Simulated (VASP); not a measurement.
# Pd (Fm-3m) in VASP: single point with r2SCAN

Aim: the single point of Pd with r2SCAN.

Everything below comes from runs of VASP 6.6.1. Logs are shortened: lines on timing, memory, paths and dates and some standing lists are left out, and cuts for length are marked.

**1. The cell of the first run**

The structure is cubic, space group Fm-3m (No. 225). Conventional cell: a = 3.905 Å, b = 3.905 Å, c = 3.905 Å, α = 90.00°, β = 90.00°, γ = 90.00°. Pd (site symmetry m-3m) has 12 Pd at 2.76 Å within 3.6 Å.

**2. Single point, r2SCAN**

Contents of POSCAR:

```
Pd
1.0
    0.0000000000      1.9526394852      1.9526394852
    1.9526394852      0.0000000000      1.9526394852
    1.9526394852      1.9526394852      0.0000000000
Pd
1
Direct
    0.0000000000      0.0000000000      0.0000000000
```

Contents of INCAR.step1:

```
SYSTEM = Pd
ALGO = Normal ; EDIFF = 1E-5
ENCUT = 550 ; GGA = PE
GGA_COMPAT = .False. ; ISMEAR = -1
LASPH = .True. ; LCHARG = .False.
LREAL = .False. ; LWAVE = .True.
NBANDS = 11 ; NELM = 120
PREC = Accurate ; SIGMA = 0.05
```

Contents of INCAR.step2:

```
SYSTEM = Pd
ALGO = Normal ; EDIFF = 1E-6
ENCUT = 550 ; GGA_COMPAT = .False.
ISIF = 2 ; ISMEAR = -1
ISTART = 1 ; LASPH = .True.
LCHARG = .True. ; LELF = .True.
LMIXTAU = .True. ; LREAL = .False.
LVHAR = .True. ; LWAVE = .False.
METAGGA = R2SCAN ; NBANDS = 11
NELM = 120 ; PREC = Accurate
SIGMA = 0.05
```

Contents of KPOINTS:

```
k-points
0
Gamma
  9 9 9
  0 0 0
```

Potentials or basis: VASP PAW PBE potentials, release 64 (Pd).

Started as:

```
$ cat potpaw_PBE.64/Pd/POTCAR > POTCAR
$ cp INCAR.step1 INCAR
$ mpirun -np 1 vasp_std > vasp.out
$ cp INCAR.step2 INCAR
$ mpirun -np 1 vasp_std > vasp.out
```

OUTCAR:

```text
SYSTEM = Pd
   EDIFF = 1E-6
   ENCUT = 550
   ISIF = 2
   ISMEAR = -1
   ISTART = 1
   LASPH = .True.
   LREAL = .False.
   METAGGA = R2SCAN
   NELM = 120
   PREC = Accurate

 ion  position               nearest neighbor table
   1  0.000  0.000  0.000-

  LATTYP: Found a face centered cubic cell.
 ALAT       =     3.9052789704

  Lattice vectors:

 A1 = (   0.0000000000,   1.9526394852,   1.9526394852)
 A2 = (   1.9526394852,   0.0000000000,   1.9526394852)
 A3 = (   1.9526394852,   1.9526394852,   0.0000000000)

Analysis of symmetry for initial positions (statically):
=====================================================================
 Subroutine PRICEL returns:
 Original cell was already a primitive cell.

 Routine SETGRP: Setting up the symmetry group for a
 face centered cubic supercell.

 Subroutine GETGRP returns: Found 48 space group operations
 (whereof 48 operations were pure point group operations)
 out of a pool of 48 trial point group operations.

The static configuration has the point symmetry O_h .

Analysis of symmetry for dynamics (positions and initial velocities):
=====================================================================
 Subroutine PRICEL returns:
 Original cell was already a primitive cell.

 Routine SETGRP: Setting up the symmetry group for a
 face centered cubic supercell.

 Subroutine GETGRP returns: Found 48 space group operations
 (whereof 48 operations were pure point group operations)
 out of a pool of 48 trial point group operations.

The dynamic configuration has the point symmetry O_h .

 Subroutine INISYM returns: Found 48 space group operations
 (whereof 48 operations are pure point group operations),
 and found     1 'primitive' translations

----------------------------------------------------------------------------------------

                                     Primitive cell

  volume of cell :      14.8901

  direct lattice vectors                    reciprocal lattice vectors
     0.000000000  1.952639485  1.952639485    -0.256063653  0.256063653  0.256063653
     1.952639485  0.000000000  1.952639485     0.256063653 -0.256063653  0.256063653
     1.952639485  1.952639485  0.000000000     0.256063653  0.256063653 -0.256063653

  length of vectors
     2.761449242  2.761449242  2.761449242     0.443515257  0.443515257  0.443515257

  position of ions in fractional coordinates (direct lattice)
     0.000000000  0.000000000  0.000000000

  ion indices of the primitive-cell ions
   primitive index   ion index
                 1           1

----------------------------------------------------------------------------------------

 KPOINTS: k-points

Automatic generation of k-mesh.
 Grid dimensions read from file:
 generate k-points for:    9    9    9

 Generating k-lattice:

  Cartesian coordinates                     Fractional coordinates (reciprocal lattice)
    -0.028451517  0.028451517  0.028451517     0.111111111  0.000000000  0.000000000
     0.028451517 -0.028451517  0.028451517     0.000000000  0.111111111  0.000000000
     0.028451517  0.028451517 -0.028451517     0.000000000  0.000000000  0.111111111

  Length of vectors
     0.049279473  0.049279473  0.049279473

  Shift w.r.t. Gamma in fractional coordinates (k-lattice)
     0.000000000  0.000000000  0.000000000

 Subroutine IBZKPT returns following result:
 ===========================================

 Found     35 irreducible k-points:

 Following reciprocal coordinates:
            Coordinates               Weight
  0.000000  0.000000  0.000000      1.000000
  0.111111  0.000000  0.000000      8.000000
  0.222222  0.000000  0.000000      8.000000
  0.333333  0.000000  0.000000      8.000000
  0.444444  0.000000  0.000000      8.000000
  0.111111  0.111111  0.000000      6.000000
[... 16 lines left out ...]
 -0.333333  0.333333  0.000000     12.000000
  0.444444  0.444444  0.000000      6.000000
 [... further k-points ...]
   k-points           NKPTS =     35   k-points in BZ     NKDIM =     35   number of bands    NBANDS=     11
   number of dos      NEDOS =    301   number of ions     NIONS =      1
   total plane-waves  NPLWV =  13824
   dimension x,y,z NGX =    24 NGY =   24 NGZ =   24
   dimension x,y,z NGXF=    48 NGYF=   48 NGZF=   48
   ions per type =               1
   NGX,Y,Z   is equivalent  to a cutoff of  14.45, 14.45, 14.45 a.u.
   NGXF,Y,Z  is equivalent  to a cutoff of  28.90, 28.90, 28.90 a.u.
 SYSTEM =  Pd
   PREC   = accura    normal or accurate (medium, high low for compatibility)
   ISTART =      1    job   : 0-new  1-cont  2-samecut
   ICHARG =      0    charge: 1-file 2-atom 10-const
   ISPIN  =      1    spin polarized calculation?
   LNONCOLLINEAR =      F non collinear calculations
   LSORBIT =      F    spin-orbit coupling
   LASPH  =      T    aspherical Exc in radial PAW
   ENCUT  =  550.0 eV  40.42 Ry    6.36 a.u.   5.28  5.28  5.28*2*pi/ulx,y,z
   NELM   =    120;   NELMIN=  2; NELMDL=  0     # of ELM steps
   EDIFF  = 0.1E-05   stopping-criterion for ELM
   LREAL  =      F    real-space projection
   EDIFFG = 0.1E-04   stopping-criterion for IOM
   NSW    =      0    number of steps for IOM
   IBRION =     -1    ionic relax: 0-MD 1-quasi-New 2-CG
   NFREE  =      0    steps in history (QN), initial steepest desc. (CG)
   ISIF   =      2    stress and relaxation
   ISYM   =      2    0-nonsym 1-usesym 2-fastsym
   POTIM  = 0.5000    time-step for ionic-motion
   TEBEG  =    0.0;   TEEND  =   0.0 temperature during run
   PSTRESS=    0.0 pullay stress
   NELECT =      10.0000    total number of electrons
   NUPDOWN=      -1.0000    fix difference up-down
   EMIN   =  10.00;   EMAX   =-10.00  energy-range for DOS
   EFERMI =   0.00;   METHOD = LEGACY
   ISMEAR =    -1;   SIGMA  =   0.05  broadening in eV -4-tet -1-fermi 0-gaus
   EFERMI_NEDOS =   21; number of points for ismear=-14 and -15
   IALGO  =     38    algorithm
   IMIX   =      4    mixing-type and parameters
     AMIX     =   0.40;   BMIX     =  1.00
     AMIX_MAG =   1.60;   BMIX_MAG =  1.00
  volume/ion in A,a.u.               =      14.89       100.48
  Fermi-wavevector in a.u.,A,eV,Ry     =   1.433649  2.709203 27.964718  2.055349
  Thomas-Fermi vector in A             =   2.553144
   LORBIT       =      0    0 simple, 1 ext, 2 COOP (PROOUT), +10 PAW based schemes
   METAGGA = R2SCAN    functional components
   LHFCALC =     F    Hartree Fock is set to
   AEXX    =    0.0000 exact exchange contribution
   IVDW    =     0    specifies the selected vdW correction
   LEPSILON=     F    determine dielectric tensor
   LRPA    =     F    only Hartree local field effects (RPA)
 non-spin polarized calculation
  energy-cutoff  :      550.00
  volume of cell :       14.89
 maximum number of plane-waves:       448
 NGX is ok and might be reduce to    24

 number of electron       9.9999998 magnetization

 Free energy of the ion-electron system (eV)
  ---------------------------------------------------
  ext. energy  EPLUGINS =         0.00000000
  ---------------------------------------------------
  free energy    TOTEN  =       -22.95659486 eV

  energy without entropy =      -22.93832639  energy(sigma->0) =      -22.94746062

 E-fermi :   9.3895     XC(G=0): -14.0774

 val. band max:        9.3628198536   @ k =   0.4444   0.1111   0.0000
 cond. band min:       9.4243746441   @ k =  -0.4444   0.3333   0.0000
 fundamental gap:      0.0615547906
 Fermi energy:         9.3894820244

 k-point     1 :       0.0000    0.0000    0.0000
  band No.  band energies     occupation
      1       2.3249      2.00000
      2       6.5461      2.00000
      3       6.5461      2.00000
      4       6.5461      2.00000
      5       8.1269      2.00000
      6       8.1269      2.00000
      7      27.4667      0.00000
      8      31.8209      0.00000
      9      32.4063      0.00000
     10      32.4063      0.00000
     11      32.4063      0.00000

 k-point     2 :       0.1111    0.0000    0.0000
  band No.  band energies     occupation
      1       2.7737      2.00000
      2       6.4061      2.00000
      3       6.6901      2.00000
      4       6.6901      2.00000
      5       8.0694      2.00000
      6       8.0694      2.00000
      7      27.8338      0.00000
      8      30.0258      0.00000
      9      31.8434      0.00000
     10      32.8929      0.00000
     11      32.8929      0.00000

 k-point     3 :       0.2222    0.0000    0.0000
  band No.  band energies     occupation
      1       3.8032      2.00000
      2       6.4021      2.00000
      3       6.8478      2.00000
      4       6.8478      2.00000
      5       8.1858      2.00000
      6       8.1858      2.00000
      7      25.6400      0.00000
      8      28.6870      0.00000
      9      31.8337      0.00000
     10      33.8975      0.00000
     11      33.8975      0.00000

 k-point     4 :       0.3333    0.0000    0.0000
  band No.  band energies     occupation
      1       4.2138      2.00000
      2       6.6836      2.00000
      3       6.6836      2.00000
      4       7.8428      2.00000
      5       8.7688      1.99999
      6       8.7688      1.99999
      7      21.4027      0.00000
      8      27.8092      0.00000
      9      31.8310      0.00000
     10      33.1672      0.00000
     11      33.1672      0.00000

 k-point     5 :       0.4444    0.0000    0.0000
  band No.  band energies     occupation
      1       4.0991      2.00000
      2       6.5003      2.00000
      3       6.5003      2.00000
      4       9.2985      1.72106
      5       9.2985      1.72106
      6      10.2121      0.00000
      7      17.7600      0.00000
      8      26.9839      0.00000
      9      31.6951      0.00000
     10      31.6951      0.00000
     11      31.8321      0.00000
[... 211 lines left out ...]
 k-point    21 :       0.4444    0.3333    0.0000
  band No.  band energies     occupation
      1       4.4106      2.00000
      2       4.6621      2.00000
      3       8.3315      2.00000
      4       8.6647      2.00000
      5       9.4642      0.36634
      6      11.8800      0.00000
      7      22.6690      0.00000
      8      23.7639      0.00000
      9      25.0137      0.00000
     10      31.0941      0.00000
     11      31.8953      0.00000

 k-point    22 :      -0.4444    0.3333    0.0000
  band No.  band energies     occupation
      1       4.5642      2.00000
      2       5.1006      2.00000
      3       7.6115      2.00000
      4       8.3878      2.00000
      5       9.4244      0.66458
      6      15.2863      0.00000
      7      18.9638      0.00000
      8      21.8804      0.00000
      9      25.7596      0.00000
     10      30.6849      0.00000
     11      31.9128      0.00000

 k-point    23 :      -0.3333    0.3333    0.0000
  band No.  band energies     occupation
      1       4.9944      2.00000
      2       5.7814      2.00000
      3       6.7415      2.00000
      4       7.9927      2.00000
      5       8.9332      1.99978
      6      15.7763      0.00000
      7      18.7978      0.00000
      8      20.9677      0.00000
      9      27.8958      0.00000
     10      30.0867      0.00000
     11      31.8832      0.00000

 k-point    24 :       0.4444    0.4444    0.0000
  band No.  band energies     occupation
      1       4.0447      2.00000
      2       4.2943      2.00000
      3       9.2768      1.80993
      4       9.5781      0.04494
      5       9.5781      0.04494
      6      12.3638      0.00000
      7      21.5576      0.00000
      8      23.6297      0.00000
      9      23.6297      0.00000
     10      31.2727      0.00000
     11      31.6809      0.00000

 [... further k-points ...]

------------------------ aborting loop because EDIFF is reached ----------------------------------------

  FORCE on cell =-STRESS in cart. coord.  units (eV):
  Direction    XX          YY          ZZ          XY          YZ          ZX
  --------------------------------------------------------------------------------------
  -------------------------------------------------------------------------------------
  Total        0.0547970      0.0547970      0.0547970      0.0000000      0.0000000      0.0000000
  in kB        5.8961906      5.8961906      5.8961906      0.0000000      0.0000000      0.0000000
  external PRESSURE =       5.8961906 kB  Pullay stress =       0.0000000 kB

 VOLUME and BASIS-vectors are now :
 -----------------------------------------------------------------------------
  energy-cutoff  :      550.00
  volume of cell :       14.89
      direct lattice vectors                 reciprocal lattice vectors
     0.000000000  1.952639485  1.952639485    -0.256063653  0.256063653  0.256063653
     1.952639485  0.000000000  1.952639485     0.256063653 -0.256063653  0.256063653
     1.952639485  1.952639485  0.000000000     0.256063653  0.256063653 -0.256063653

 POSITION                                       TOTAL-FORCE (eV/Angst)
 -----------------------------------------------------------------------------------
      0.00000      0.00000      0.00000         0.000000     -0.000000     -0.000000
 -----------------------------------------------------------------------------------
    total drift:                               -0.000000      0.000000      0.000000

  FREE ENERGIE OF THE ION-ELECTRON SYSTEM (eV)
  ---------------------------------------------------
  free  energy   TOTEN  =       -22.9565948567 eV

  energy  without entropy=      -22.9383263861  energy(sigma->0) =      -22.94746062
```

Run time: 24 s. Hardware: 1 thread of Intel Xeon 8481C, shared host; peak memory 0.14 GiB.

What came out:

* Free energy: -22.9566 eV
* Pressure: 0.6 GPa
* Band gap on the k mesh: zero (bands 5 and 6 overlap by 1.56 eV)

Caveat: the PAW data sets were made with another functional, which shifts forces and pressure a little.

The gap in the log of VASP goes by the Fermi energy; the results here count the filled bands.